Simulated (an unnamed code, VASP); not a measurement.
# HfAl3N in VASP and in the unnamed code

```
Hf Al N
1.0
     4.92542    0.00000    0.00000
    -2.46271    4.26554    0.00000
     0.00000    0.00000    4.47226
Hf Al N
1 3 1
Direct
  0.00000 0.00000 0.50000
  0.53241 0.00000 0.50000
  0.00000 0.53241 0.50000
  0.46759 0.46759 0.50000
  0.00000 0.00000 0.00000
```

Alike in both runs: task relaxation of cell and atoms; functional PBE; k mesh 6 × 6 × 4; occupations gaussian, width 0.1 eV; no spin polarisation.

```csv
,VASP,unnamed code
version,VASP 6.6.1,unnamed code
potentials or method,"VASP PAW PBE potentials, release 64 (Hf_pv, Al, N), cutoff 600 eV","scalar-relativistic, plane waves, PAW"
valence electrons in the cell,24,40
```

```csv
,VASP,unnamed code,unnamed code less VASP
"gap on the k mesh at the Fermi level, each at its own relaxed structure (eV)",none,none,-
relaxed volume (Å³/atom),23.14,23.18,+0.049
relaxed cell length with the largest relative difference (Å),4.148,4.153,+0.0056
```

A gap of «none» marks a metal or a gap that the smearing closes. VASP's potentials hold 24 valence electrons a cell and the unnamed code's 40, so a difference there can come from the potentials and not from the codes.

Spin-orbit coupling is off throughout. Noted on VASP's run: the volume moved by over 15 %.

Run times:

- unnamed code: 53 s of wall time on 1 thread of an Intel Xeon at 2.7 GHz, started by `dft run input.yaml --threads 1 --pin off --max-ram 2560MiB --backend cpu --events-out ev --progress --plain --runs-dir out`.

Each time is that of a single run on a shared host, so it is rough. The unnamed code's time covers its whole relaxation, of 8 steps. The unnamed code was a development build. These times show the scale of the cost.
